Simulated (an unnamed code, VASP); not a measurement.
## NbTe7 in VASP and in the unnamed code

```
Nb Te
1.0
     9.84644    0.00000    0.00000
    -4.92322    8.52727    0.00000
     0.00000    0.00000    3.14271
Nb Te
1 7
Direct
  0.66667 0.33333 0.50000
  0.34603 0.31314 0.50000
  0.68686 0.03289 0.50000
  0.96711 0.65397 0.50000
  0.68686 0.65397 0.50000
  0.96711 0.31314 0.50000
  0.34603 0.03289 0.50000
  0.33333 0.66667 0.50000
```

Alike in both runs: task single point; functional PBE; k mesh 3 × 3 × 6; occupations gaussian, width 0.1 eV; collinear spin.

|  | VASP | unnamed code |
| --- | --- | --- |
| version | VASP 6.6.1 | unnamed code |
| potentials or method | VASP PAW PBE potentials, release 64 (Nb_sv, Te) | scalar-relativistic, plane waves, PAW |
| plane-wave cutoff (eV) | 500 | 420 |
| valence electrons in the cell | 55 | 125 |

The unnamed code gave:

| Item | Value |
| --- | --- |
| gap on the k mesh at the Fermi level (eV) | none |
| pressure (GPa) | 0.1 |
| traceless stress, the component that is largest in VASP (GPa) | 0.18 |
| rms of the force components (eV/Å) | 0.007 |
| net moment per atom (μB) | 0.04 |
| size of the moment on the site where the two differ most (μB) | 0.25 |

Task: Estimate VASP's values.

Result: gap on the k mesh at the Fermi level (eV): none; pressure (GPa): 0.1; traceless stress, the component that is largest in VASP (GPa): 0.14; rms of the force components (eV/Å): 0.006; net moment per atom (μB): 0.04; size of the moment on the site where the two differ most (μB): 0.23.

Site moments also hang on the region over which each program counts them. Atom by atom the forces differ by 0.007 eV/Å (rms over components). A gap of «none» marks a metal or a gap that the smearing closes. VASP's potentials hold 55 valence electrons a cell and the unnamed code's 125, so a difference there can come from the potentials and not from the codes.

Neither program's run includes spin-orbit coupling.

Run times:

|  | VASP | unnamed code |
| --- | --- | --- |
| wall time | not given | 91 s |
| run on | 1 core | 1 thread |
| processor | virtual AMD Turin | Intel Xeon Platinum 8259CL (Skylake/Cascade Lake) |
| launch command | `mpirun -np 1 vasp_std > vasp.out` | `dft run input.yaml --threads 1 --pin off --max-ram 2560MiB --backend cpu --events-out ev --progress --plain --runs-dir out` |

Each time is that of a single run on a host shared with other jobs, which can slow it. A run may also have computed things that aren't shown. The unnamed code was a development build.
